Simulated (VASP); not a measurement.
# Sr (P6_3/mmc) in VASP: single point with r2SCAN

Aim: the single point of Sr with r2SCAN.

Everything below comes from runs of VASP 6.6.1. Logs are shortened: lines on timing, memory, paths and dates and some standing lists are left out, and cuts for length are marked.

**1. The cell of the first run**

It takes space group P6_3/mmc (No. 194, hexagonal). Conventional cell: a = 4.655 Å, b = 4.655 Å, c = 7.614 Å, α = 90.00°, β = 90.00°, γ = 120.00°.

This isn't the form of Sr at room conditions, which is fcc.

**2. Single point, r2SCAN (strain +0.080 along x and y, +0.080 along z)**

File POSCAR:

```
Sr
1.0
    4.6548002383      0.0000000000      0.0000000000
   -2.3274001192      4.0311752559      0.0000000000
    0.0000000000      0.0000000000      7.6140000000
Sr
2
Direct
    0.3333333333      0.6666666667      0.2500000000
    0.6666666667      0.3333333333      0.7500000000
```

File INCAR.step1:

```
SYSTEM = Sr
PREC = Accurate ; ENCUT = 520
ISMEAR = 0 ; SIGMA = 0.15
LREAL = .FALSE. ; LASPH = .TRUE.
NELM = 80 ; NBANDS = 17
GGA = PE ; ALGO = Normal
EDIFF = 1E-4 ; LWAVE = .TRUE.
LCHARG = .FALSE.
```

File INCAR.step2:

```
SYSTEM = Sr
PREC = Accurate ; ENCUT = 520
EDIFF = 1E-6 ; ISMEAR = 0
SIGMA = 0.15 ; LREAL = .FALSE.
LASPH = .TRUE. ; NELM = 80
ALGO = Normal ; ISIF = 2
LWAVE = .FALSE. ; LCHARG = .TRUE.
METAGGA = R2SCAN ; LMIXTAU = .TRUE.
LELF = .TRUE. ; LVHAR = .TRUE.
NBANDS = 17 ; ISTART = 1
```

File KPOINTS:

```
regular mesh
0
G
  12 12 8
  0 0 0
```

Potentials or basis: VASP PAW PBE potentials, release 64 (Sr_sv).

Run with:

```console
cat potpaw_PBE.64/Sr_sv/POTCAR > POTCAR
cp INCAR.step1 INCAR
mpirun -np 1 vasp_std > vasp.out
cp INCAR.step2 INCAR
mpirun -np 1 vasp_std > vasp.out
```

OUTCAR:

```text
SYSTEM = Sr
   PREC = Accurate
   ENCUT = 520
   EDIFF = 1E-6
   ISMEAR = 0
   LREAL = .FALSE.
   LASPH = .TRUE.
   NELM = 80
   ISIF = 2
   METAGGA = R2SCAN
   ISTART = 1

 ion  position               nearest neighbor table
   1  0.333  0.667  0.250-   2 4.66   2 4.66   2 4.66   2 4.66   2 4.66   2 4.66
   2  0.667  0.333  0.750-   1 4.66   1 4.66   1 4.66   1 4.66   1 4.66   1 4.66

  LATTYP: Found a hexagonal cell.
 ALAT       =     4.6548002383
 C/A-ratio  =     1.6357307747

  Lattice vectors:

 A1 = (   4.6548002383,   0.0000000000,   0.0000000000)
 A2 = (  -2.3274001192,   4.0311752559,   0.0000000000)
 A3 = (   0.0000000000,   0.0000000000,   7.6140000000)

Analysis of symmetry for initial positions (statically):
=====================================================================
 Subroutine PRICEL returns:
 Original cell was already a primitive cell.

 Routine SETGRP: Setting up the symmetry group for a
 hexagonal supercell.

 Subroutine GETGRP returns: Found 24 space group operations
 (whereof 12 operations were pure point group operations)
 out of a pool of 24 trial point group operations.

The static configuration has the point symmetry D_3d.
 The point group associated with its full space group is D_6h.

Analysis of symmetry for dynamics (positions and initial velocities):
=====================================================================
 Subroutine PRICEL returns:
 Original cell was already a primitive cell.

 Routine SETGRP: Setting up the symmetry group for a
 hexagonal supercell.

 Subroutine GETGRP returns: Found 24 space group operations
 (whereof 12 operations were pure point group operations)
 out of a pool of 24 trial point group operations.

The dynamic configuration has the point symmetry D_3d.
 The point group associated with its full space group is D_6h.

 Subroutine INISYM returns: Found 24 space group operations
 (whereof 12 operations are pure point group operations),
 and found     1 'primitive' translations

----------------------------------------------------------------------------------------

                                     Primitive cell

  volume of cell :     142.8715

  direct lattice vectors                    reciprocal lattice vectors
     4.654800238  0.000000000  0.000000000     0.214831990  0.124033307  0.000000000
    -2.327400119  4.031175256  0.000000000     0.000000000  0.248066615  0.000000000
[... 83 lines left out ...]
   ENCUT  =  520.0 eV  38.22 Ry    6.18 a.u.   8.65  8.65 14.16*2*pi/ulx,y,z
   NELM   =     80;   NELMIN=  2; NELMDL=  0     # of ELM steps
   EDIFF  = 0.1E-05   stopping-criterion for ELM
   LREAL  =      F    real-space projection
   EDIFFG = 0.1E-04   stopping-criterion for IOM
   NSW    =      0    number of steps for IOM
   IBRION =     -1    ionic relax: 0-MD 1-quasi-New 2-CG
   NFREE  =      0    steps in history (QN), initial steepest desc. (CG)
   ISIF   =      2    stress and relaxation
   ISYM   =      2    0-nonsym 1-usesym 2-fastsym
   POTIM  = 0.5000    time-step for ionic-motion
   TEBEG  =    0.0;   TEEND  =   0.0 temperature during run
   PSTRESS=    0.0 pullay stress
   NELECT =      20.0000    total number of electrons
   NUPDOWN=      -1.0000    fix difference up-down
   EMIN   =  10.00;   EMAX   =-10.00  energy-range for DOS
   EFERMI =   0.00;   METHOD = LEGACY
   ISMEAR =     0;   SIGMA  =   0.15  broadening in eV -4-tet -1-fermi 0-gaus
   EFERMI_NEDOS =   21; number of points for ismear=-14 and -15
   IALGO  =     38    algorithm
   IMIX   =      4    mixing-type and parameters
     AMIX     =   0.40;   BMIX     =  1.00
     AMIX_MAG =   1.60;   BMIX_MAG =  1.00
  volume/ion in A,a.u.               =      71.44       482.07
  Fermi-wavevector in a.u.,A,eV,Ry     =   0.850034  1.606331  9.830996  0.722558
  Thomas-Fermi vector in A             =   1.965948
   LORBIT       =      0    0 simple, 1 ext, 2 COOP (PROOUT), +10 PAW based schemes
   METAGGA = R2SCAN    functional components
   LHFCALC =     F    Hartree Fock is set to
   AEXX    =    0.0000 exact exchange contribution
   IVDW    =     0    specifies the selected vdW correction
   LEPSILON=     F    determine dielectric tensor
   LRPA    =     F    only Hartree local field effects (RPA)
 non-spin polarized calculation
 Gauss-broadening in eV      SIGMA  =   0.15
  energy-cutoff  :      520.00
  volume of cell :      142.87
 maximum number of plane-waves:      3875
 NGX is ok and might be reduce to    36

 number of electron      20.0000000 magnetization

 Free energy of the ion-electron system (eV)
  ---------------------------------------------------
  ext. energy  EPLUGINS =         0.00000000
  ---------------------------------------------------
  free energy    TOTEN  =       -30.00995365 eV

  energy without entropy =      -29.97977935  energy(sigma->0) =      -29.99486650

 E-fermi :   0.7951     XC(G=0):  -7.0074

 val. band max:        0.7862273109   @ k =   0.5000   0.0000   0.5000
 cond. band min:       0.7975437823   @ k =   0.2500   0.0833   0.0000
 fundamental gap:      0.0113164714
 Fermi energy:         0.7951157577

 k-point     1 :       0.0000    0.0000    0.0000
  band No.  band energies     occupation
      1     -37.7819      2.00000
      2     -37.7778      2.00000
      3     -19.1343      2.00000
      4     -19.0724      2.00000
      5     -19.0724      2.00000
      6     -19.0614      2.00000
[... 457 lines left out ...]
      4     -19.1088      2.00000
      5     -19.1048      2.00000
      6     -19.0853      2.00000
[... 9 lines left out ...]
     16       4.0994      0.00000
     17       4.1542      0.00000

 [... further k-points ...]

------------------------ aborting loop because EDIFF is reached ----------------------------------------

  FORCE on cell =-STRESS in cart. coord.  units (eV):
  Direction    XX          YY          ZZ          XY          YZ          ZX
  --------------------------------------------------------------------------------------
  -------------------------------------------------------------------------------------
  Total       -1.6663945     -1.6663945     -1.6904713      0.0000000      0.0000000      0.0000000
  in kB      -18.6871382    -18.6871382    -18.9571387      0.0000000      0.0000000      0.0000000
  external PRESSURE =     -18.7771384 kB  Pullay stress =       0.0000000 kB

 VOLUME and BASIS-vectors are now :
 -----------------------------------------------------------------------------
  energy-cutoff  :      520.00
  volume of cell :      142.87
      direct lattice vectors                 reciprocal lattice vectors
     4.654800238  0.000000000  0.000000000     0.214831990  0.124033307  0.000000000
    -2.327400119  4.031175256  0.000000000     0.000000000  0.248066615  0.000000000
     0.000000000  0.000000000  7.614000000     0.000000000  0.000000000  0.131337011

 POSITION                                       TOTAL-FORCE (eV/Angst)
 -----------------------------------------------------------------------------------
     -0.00000      2.68745      1.90350         0.000000     -0.000000      0.000000
      2.32740      1.34373      5.71050        -0.000000      0.000000      0.000000
 -----------------------------------------------------------------------------------
    total drift:                               -0.000000      0.000000     -0.000000

  FREE ENERGIE OF THE ION-ELECTRON SYSTEM (eV)
  ---------------------------------------------------
  free  energy   TOTEN  =       -30.0099536548 eV

  energy  without entropy=      -29.9797793502  energy(sigma->0) =      -29.99486650
```

OSZICAR.step1:

```text
N       E                     dE             d eps       ncg     rms          rms(c)
DAV:   1     0.111775385157E+03    0.11178E+03   -0.89757E+03  3238   0.947E+02
DAV:   2     0.628253252373E+01   -0.10549E+03   -0.10390E+03  4062   0.224E+02
DAV:   3    -0.271383484995E+01   -0.89964E+01   -0.89664E+01  5834   0.464E+01
DAV:   4    -0.301697239278E+01   -0.30314E+00   -0.30278E+00  4670   0.747E+00
DAV:   5    -0.302298194574E+01   -0.60096E-02   -0.60090E-02  5184   0.864E-01    0.128E+01
DAV:   6    -0.303719986376E+01   -0.14218E-01   -0.16409E-02  4484   0.128E+00    0.712E+00
DAV:   7    -0.304602788924E+01   -0.88280E-02   -0.27718E-02  4019   0.165E+00    0.452E-01
DAV:   8    -0.304631882202E+01   -0.29093E-03   -0.42783E-03  5338   0.358E-01    0.145E-01
DAV:   9    -0.304639411774E+01   -0.75296E-04   -0.17445E-04  3785   0.850E-02
   1 F= -.30463941E+01 E0= -.30318886E+01  d E =-.290111E-01
```

It took 6.2 min on 1 thread of Intel Xeon 6975P-C (Granite Rapids), shared host; peak memory 0.41 GiB.

Results:

| Property | Result |
| --- | --- |
| Free energy | -30.0100 eV |
| Pressure | -1.9 GPa |
| Band gap on the k mesh | zero (bands 10 and 11 overlap by 0.54 eV) |

Caveat: the cell differs from its parent crystal (strain +0.080 along x and y, +0.080 along z); the PAW data sets were made with another functional, which shifts forces and pressure a little.
